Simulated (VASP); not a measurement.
# InSb in VASP: a series of runs

The runs below take InSb through single point, with PBE, HSE06, r2SCAN.

Program: VASP 6.6.1. These are calculated values, not measurements. Logs are shortened: lines on timing, memory, paths and dates and some standing lists are left out, and cuts for length are marked.

### 1 The cell of the first run

It takes space group R3m (No. 160, trigonal). Conventional cell: a = 4.731 Å, b = 4.731 Å, c = 11.225 Å, α = 90.00°, β = 90.00°, γ = 120.00°. Within 3.7 Å of In (site symmetry 3m) lie 4 Sb at 2.85 to 2.87 Å. Within 3.7 Å of Sb (site symmetry 3m) lie 4 In at 2.85 to 2.87 Å.

### 2 Single point, PBE (epitaxial 111 strain +2.0%)

INCAR

```
ALGO     = Normal         # electronic algorithm
EDIFF    = 1E-6           # SCF threshold, eV
ENCUT    = 500            # plane-wave cutoff, eV
GGA      = PE             # functional
GGA_COMPAT= False        
ISIF     = 2              # what is computed and relaxed
ISMEAR   = -1             # smearing method
LASPH    = True           # aspherical terms in the spheres
LCHARG   = False          # write CHGCAR
LREAL    = False          # projectors in reciprocal space
LWAVE    = False          # write WAVECAR
NBANDS   = 21             # bands
NELM     = 120            # most SCF steps
PREC     = Accurate       # precision mode
SIGMA    = 0.02           # smearing width, eV
```

KPOINTS

```
k-points
0
Gamma
  6 6 6
```

POSCAR

```
InSb
1.0
   -0.0699120305      3.2751912474      3.2751912474
    3.2751912474     -0.0699120305      3.2751912474
    3.2751912474      3.2751912474     -0.0699120305
In Sb
1 1
Direct
   -0.0017440912     -0.0017440912     -0.0017440912
    0.2517440912      0.2517440912      0.2517440912
```

Potentials or basis: VASP PAW PBE potentials, release 64 (In_d, Sb_d_GW).

The run is started by

```bash
> cat potpaw_PBE.64/In_d/POTCAR potpaw_PBE.64/Sb_d_GW/POTCAR > POTCAR
> mpirun -np 1 vasp_std > vasp.out
```

OUTCAR:

```text
EDIFF = 1E-6
   ENCUT = 500
   GGA = PE
   ISIF = 2
   ISMEAR = -1
   LASPH = True
   LREAL = False
   NELM = 120
   PREC = Accurate

 ion  position               nearest neighbor table
   1  0.998  0.998  0.998-   2 2.85   2 2.87   2 2.87   2 2.87
   2  0.252  0.252  0.252-   1 2.85   1 2.87   1 2.87   1 2.87

  LATTYP: Found a trigonal (rhomboedric) cell.
 ALAT       =     4.6323474725
 COS(alpha) =     0.4785450373

  Lattice vectors:

 A1 = (  -0.0699120305,   3.2751912474,   3.2751912474)
 A2 = (   3.2751912474,  -0.0699120305,   3.2751912474)
 A3 = (   3.2751912474,   3.2751912474,  -0.0699120305)

Analysis of symmetry for initial positions (statically):
=====================================================================
 Subroutine PRICEL returns:
 Original cell was already a primitive cell.

 Routine SETGRP: Setting up the symmetry group for a
 trigonal (rhombohedral) supercell.

 Subroutine GETGRP returns: Found  6 space group operations
 (whereof  6 operations were pure point group operations)
 out of a pool of 12 trial point group operations.

The static configuration has the point symmetry C_3v.

Analysis of symmetry for dynamics (positions and initial velocities):
=====================================================================
 Subroutine PRICEL returns:
 Original cell was already a primitive cell.

 Routine SETGRP: Setting up the symmetry group for a
 trigonal (rhombohedral) supercell.

 Subroutine GETGRP returns: Found  6 space group operations
 (whereof  6 operations were pure point group operations)
 out of a pool of 12 trial point group operations.

The dynamic configuration has the point symmetry C_3v.

 Subroutine INISYM returns: Found  6 space group operations
 (whereof  6 operations are pure point group operations),
 and found     1 'primitive' translations

----------------------------------------------------------------------------------------

                                     Primitive cell

  volume of cell :      72.5146

  direct lattice vectors                    reciprocal lattice vectors
    -0.069912030  3.275191247  3.275191247    -0.147859693  0.151084739  0.151084739
     3.275191247 -0.069912030  3.275191247     0.151084739 -0.147859693  0.151084739
     3.275191247  3.275191247 -0.069912030     0.151084739  0.151084739 -0.147859693

  length of vectors
     4.632347473  4.632347473  4.632347473     0.259837806  0.259837806  0.259837806

  position of ions in fractional coordinates (direct lattice)
     0.998255909  0.998255909  0.998255909
     0.251744091  0.251744091  0.251744091

  ion indices of the primitive-cell ions
   primitive index   ion index
                 1           1
                 2           2

----------------------------------------------------------------------------------------

 KPOINTS: k-points

Automatic generation of k-mesh.
 Grid dimensions read from file:
 generate k-points for:    6    6    6

 Generating k-lattice:

  Cartesian coordinates                     Fractional coordinates (reciprocal lattice)
    -0.024643282  0.025180790  0.025180790     0.166666667  0.000000000  0.000000000
     0.025180790 -0.024643282  0.025180790     0.000000000  0.166666667  0.000000000
     0.025180790  0.025180790 -0.024643282     0.000000000  0.000000000  0.166666667

  Length of vectors
     0.043306301  0.043306301  0.043306301

  Shift w.r.t. Gamma in fractional coordinates (k-lattice)
     0.000000000  0.000000000  0.000000000

 Subroutine IBZKPT returns following result:
 ===========================================

 Found     32 irreducible k-points:

 Following reciprocal coordinates:
            Coordinates               Weight
  0.000000  0.000000  0.000000      1.000000
  0.166667  0.000000  0.000000      6.000000
  0.333333  0.000000 -0.000000      6.000000
  0.500000  0.000000 -0.000000      3.000000
  0.166667  0.166667  0.000000      6.000000
  0.333333  0.166667  0.000000     12.000000
[... 16 lines left out ...]
  0.500000  0.500000  0.166667      6.000000
 -0.333333  0.500000  0.166667     12.000000
 [... further k-points ...]
   k-points           NKPTS =     32   k-points in BZ     NKDIM =     32   number of bands    NBANDS=     21
   number of dos      NEDOS =    301   number of ions     NIONS =      2
   total plane-waves  NPLWV =  46656
   dimension x,y,z NGX =    36 NGY =   36 NGZ =   36
   dimension x,y,z NGXF=    72 NGYF=   72 NGZF=   72
   ions per type =               1   1
   NGX,Y,Z   is equivalent  to a cutoff of  12.92, 12.92, 12.92 a.u.
   NGXF,Y,Z  is equivalent  to a cutoff of  25.84, 25.84, 25.84 a.u.
 SYSTEM =  unknown system
   PREC   = accura    normal or accurate (medium, high low for compatibility)
   ISTART =      0    job   : 0-new  1-cont  2-samecut
   ICHARG =      2    charge: 1-file 2-atom 10-const
   ISPIN  =      1    spin polarized calculation?
   LNONCOLLINEAR =      F non collinear calculations
   LSORBIT =      F    spin-orbit coupling
   LASPH  =      T    aspherical Exc in radial PAW
   ENCUT  =  500.0 eV  36.75 Ry    6.06 a.u.   8.45  8.45  8.45*2*pi/ulx,y,z
   NELM   =    120;   NELMIN=  2; NELMDL= -5     # of ELM steps
   EDIFF  = 0.1E-05   stopping-criterion for ELM
   LREAL  =      F    real-space projection
   EDIFFG = 0.1E-04   stopping-criterion for IOM
   NSW    =      0    number of steps for IOM
   IBRION =     -1    ionic relax: 0-MD 1-quasi-New 2-CG
   NFREE  =      0    steps in history (QN), initial steepest desc. (CG)
   ISIF   =      2    stress and relaxation
   ISYM   =      2    0-nonsym 1-usesym 2-fastsym
   POTIM  = 0.5000    time-step for ionic-motion
   TEBEG  =    0.0;   TEEND  =   0.0 temperature during run
   PSTRESS=    0.0 pullay stress
   NELECT =      28.0000    total number of electrons
   NUPDOWN=      -1.0000    fix difference up-down
   EMIN   =  10.00;   EMAX   =-10.00  energy-range for DOS
   EFERMI =   0.00;   METHOD = LEGACY
   ISMEAR =    -1;   SIGMA  =   0.02  broadening in eV -4-tet -1-fermi 0-gaus
   EFERMI_NEDOS =   21; number of points for ismear=-14 and -15
   IALGO  =     38    algorithm
   IMIX   =      4    mixing-type and parameters
     AMIX     =   0.40;   BMIX     =  1.00
     AMIX_MAG =   1.60;   BMIX_MAG =  1.00
  volume/ion in A,a.u.               =      36.26       244.68
  Fermi-wavevector in a.u.,A,eV,Ry     =   1.192117  2.252775 19.335832  1.421144
  Thomas-Fermi vector in A             =   2.328163
   LORBIT       =      0    0 simple, 1 ext, 2 COOP (PROOUT), +10 PAW based schemes
   GGA     = PE    functional components
   LHFCALC =     F    Hartree Fock is set to
   AEXX    =    0.0000 exact exchange contribution
   IVDW    =     0    specifies the selected vdW correction
   LEPSILON=     F    determine dielectric tensor
   LRPA    =     F    only Hartree local field effects (RPA)
 non-spin polarized calculation
  energy-cutoff  :      500.00
  volume of cell :       72.51
 maximum number of plane-waves:      1861
 NGX is ok and might be reduce to    36
   NGX = 17   NGY = 17   NGZ = 17

 number of electron      28.0000011 magnetization

 Free energy of the ion-electron system (eV)
  ---------------------------------------------------
  ext. energy  EPLUGINS =         0.00000000
  ---------------------------------------------------
  free energy    TOTEN  =        -6.94146028 eV

  energy without entropy =       -6.94143419  energy(sigma->0) =       -6.94144724

 E-fermi :   3.6914     XC(G=0):  -8.5612

 val. band max:        3.5891151554   @ k =   0.0000   0.0000   0.0000
 cond. band min:       3.7805339152   @ k =   0.0000   0.0000   0.0000
 fundamental gap:      0.1914187597
 Fermi energy:         3.6913715099

 k-point     1 :       0.0000    0.0000    0.0000
  band No.  band energies     occupation
      1     -24.8273      2.00000
      2     -24.8273      2.00000
      3     -24.8253      2.00000
      4     -24.8137      2.00000
      5     -24.8137      2.00000
      6     -10.8325      2.00000
[... 13 lines left out ...]
     20      11.9205      0.00000
     21      11.9206      0.00000

 k-point     2 :       0.1667    0.0000    0.0000
  band No.  band energies     occupation
      1     -24.8272      2.00000
      2     -24.8271      2.00000
      3     -24.8252      2.00000
      4     -24.8137      2.00000
      5     -24.8135      2.00000
      6     -10.8396      2.00000
[... 13 lines left out ...]
     20      10.9254      0.00000
     21      11.1150      0.00000

 k-point     3 :       0.3333    0.0000   -0.0000
  band No.  band energies     occupation
      1     -24.8272      2.00000
      2     -24.8267      2.00000
      3     -24.8248      2.00000
      4     -24.8136      2.00000
      5     -24.8132      2.00000
      6     -10.8565      2.00000
[... 13 lines left out ...]
     20      11.1824      0.00000
     21      11.5840      0.00000

 k-point     4 :       0.5000    0.0000   -0.0000
  band No.  band energies     occupation
      1     -24.8271      2.00000
      2     -24.8265      2.00000
      3     -24.8247      2.00000
      4     -24.8136      2.00000
      5     -24.8131      2.00000
      6     -10.8649      2.00000
[... 13 lines left out ...]
     20      12.4475      0.00000
     21      12.7535      0.00000

 k-point     5 :       0.1667    0.1667    0.0000
  band No.  band energies     occupation
      1     -24.8273      2.00000
      2     -24.8268      2.00000
      3     -24.8251      2.00000
      4     -24.8138      2.00000
      5     -24.8133      2.00000
      6     -10.8483      2.00000
[... 13 lines left out ...]
     20      10.9303      0.00000
     21      12.2024      0.00000

 k-point     6 :       0.3333    0.1667    0.0000
  band No.  band energies     occupation
      1     -24.8273      2.00000
      2     -24.8265      2.00000
      3     -24.8248      2.00000
      4     -24.8138      2.00000
      5     -24.8130      2.00000
      6     -10.8632      2.00000
[... 13 lines left out ...]
     20      11.8668      0.00000
     21      12.3750      0.00000

 k-point     7 :       0.5000    0.1667   -0.0000
  band No.  band energies     occupation
      1     -24.8270      2.00000
      2     -24.8265      2.00000
      3     -24.8246      2.00000
      4     -24.8137      2.00000
      5     -24.8129      2.00000
      6     -10.8712      2.00000
[... 13 lines left out ...]
     20      12.3499      0.00000
     21      12.9059      0.00000
[... 291 lines left out ...]
      1     -24.8271      2.00000
      2     -24.8262      2.00000
      3     -24.8247      2.00000
      4     -24.8136      2.00000
      5     -24.8128      2.00000
      6     -10.8774      2.00000
[... 13 lines left out ...]
     20      12.4271      0.00000
     21      13.7047      0.00000

 k-point    21 :      -0.3333    0.3333    0.1667
  band No.  band energies     occupation
      1     -24.8270      2.00000
      2     -24.8263      2.00000
      3     -24.8245      2.00000
      4     -24.8135      2.00000
      5     -24.8129      2.00000
      6     -10.8794      2.00000
[... 13 lines left out ...]
     20      12.8719      0.00000
     21      13.3578      0.00000

 k-point    22 :      -0.1667    0.3333    0.1667
  band No.  band energies     occupation
      1     -24.8273      2.00000
      2     -24.8263      2.00000
      3     -24.8245      2.00000
      4     -24.8137      2.00000
      5     -24.8129      2.00000
      6     -10.8740      2.00000
[... 13 lines left out ...]
     20      12.2152      0.00000
     21      13.5609      0.00000

 k-point    23 :       0.5000    0.5000    0.1667
  band No.  band energies     occupation
      1     -24.8275      2.00000
      2     -24.8258      2.00000
      3     -24.8245      2.00000
      4     -24.8138      2.00000
      5     -24.8125      2.00000
      6     -10.8879      2.00000
[... 13 lines left out ...]
     20      13.3798      0.00000
     21      13.7153      0.00000

 k-point    24 :      -0.3333    0.5000    0.1667
  band No.  band energies     occupation
      1     -24.8273      2.00000
      2     -24.8260      2.00000
      3     -24.8243      2.00000
      4     -24.8137      2.00000
      5     -24.8126      2.00000
      6     -10.8871      2.00000
[... 13 lines left out ...]
     20      13.2049      0.00000
     21      13.9343      0.00000

 [... further k-points ...]

------------------------ aborting loop because EDIFF is reached ----------------------------------------

  FORCE on cell =-STRESS in cart. coord.  units (eV):
  Direction    XX          YY          ZZ          XY          YZ          ZX
  --------------------------------------------------------------------------------------
  -------------------------------------------------------------------------------------
  Total        0.1227661      0.1227661      0.1227661      0.2346666      0.2346666      0.2346666
  in kB        2.7124609      2.7124609      2.7124609      5.1848512      5.1848512      5.1848512
  external PRESSURE =       2.7124609 kB  Pullay stress =       0.0000000 kB

 VOLUME and BASIS-vectors are now :
 -----------------------------------------------------------------------------
  energy-cutoff  :      500.00
  volume of cell :       72.51
      direct lattice vectors                 reciprocal lattice vectors
    -0.069912030  3.275191247  3.275191247    -0.147859693  0.151084739  0.151084739
     3.275191247 -0.069912030  3.275191247     0.151084739 -0.147859693  0.151084739
     3.275191247  3.275191247 -0.069912030     0.151084739  0.151084739 -0.147859693

 POSITION                                       TOTAL-FORCE (eV/Angst)
 -----------------------------------------------------------------------------------
      6.46917      6.46917      6.46917        -0.009951     -0.009951     -0.009951
      1.63142      1.63142      1.63142         0.009951      0.009951      0.009951
 -----------------------------------------------------------------------------------
    total drift:                               -0.000345     -0.000345     -0.000345

  FREE ENERGIE OF THE ION-ELECTRON SYSTEM (eV)
  ---------------------------------------------------
  free  energy   TOTEN  =        -6.9414602816 eV

  energy  without entropy=       -6.9414341899  energy(sigma->0) =       -6.94144724
```

It took 58 s on 1 thread of AMD EPYC 7R43 (Zen 3), shared host; peak memory 0.2 GiB.

Results:

- Free energy: -6.9415 eV
- Pressure: 0.3 GPa
- Largest force: 0.017 eV/Å
- Band gap on the k mesh: 0.19 eV

Forces on the atoms (eV/Å):
```
In  -0.010 -0.010 -0.010
Sb   0.010  0.010  0.010
```

Stress tensor (GPa, compression positive):
```
0.27 0.52 0.52
0.52 0.27 0.52
0.52 0.52 0.27
```

Levels at points of the mesh, in eV from the valence-band top:
```
           k point  band 10  band 11  band 12  band 13  band 14  band 15  band 16  band 17  band 18  band 19
(0.00, 0.00, 0.00)   -14.35   -10.27    -0.52     0.00     0.00     0.19     2.96     2.96     3.21     5.75
(0.50, 0.00, 0.00)   -14.35    -9.09    -5.28    -0.86    -0.75     0.57     3.88     3.94     6.23     7.89
(0.50, 0.50, 0.00)   -14.35    -8.53    -5.58    -2.08    -1.90     1.33     1.62     7.70     7.87     8.53
(0.50, 0.50, 0.50)   -14.35    -8.97    -5.22    -0.96    -0.96     0.25     3.76     3.76     6.06     8.15
```

Caveat: the cell differs from its parent crystal (epitaxial 111 strain +2.0%); semilocal functionals underestimate gaps, and a narrow one can read as zero; spin-orbit coupling is left out, which moves the levels of the heavy elements.

(Part 1 of 2 ends here.)
